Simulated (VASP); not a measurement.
Ge3P5, 8 atoms in the cell. The structure is trigonal, space group R3m (No. 160). The conventional cell has a = 7.186 Å, b = 7.186 Å, c = 9.712 Å, α = 90.00°, β = 90.00°, γ = 120.00°. Within 3.2 Å of Ge (site symmetry m) lie 6 P at 2.43 to 2.86 Å. P (site symmetry m) has 2 P at 2.25 to 3.06 Å and 4 Ge at 2.46 to 2.85 Å within 3.1 Å. P (site symmetry 3m) has 6 Ge at 2.43 to 2.86 Å within 3.2 Å. Within 3.1 Å of P (site symmetry 3m) lie 6 P at 2.25 to 3.06 Å. 

```yaml
Program: VASP 6.6.1
Task: single point
Functional: PBE
Potentials_or_basis: VASP PAW PBE potentials, release 64 (Ge_d, P)
Cutoff: 520 eV
k_mesh: 3 × 3 × 3
Occupations: gaussian, width 0.2 eV
Spin: no spin polarisation
Dipole_correction: no
Further_INCAR_settings: ALGO = Normal; EDIFF = 1e-06; NBANDS = 44
```

Potentials or basis: VASP PAW PBE potentials, release 64 (Ge_d, P).

Run with:

```console
$ cat potpaw_PBE.64/Ge_d/POTCAR potpaw_PBE.64/P/POTCAR > POTCAR
$ mpirun -np 1 vasp_std > vasp.out
```

Hardware: 1 thread of Intel(R) Xeon(R) 6975P-C (Granite Rapids), on a shared host.

Q: Estimate the wall time of this run.

A: Wall time 25 s on 1 thread of Intel(R) Xeon(R) 6975P-C (Granite Rapids), on a shared host, peak memory 0.25 GiB. Counts: scf iterations 14, k points 6.
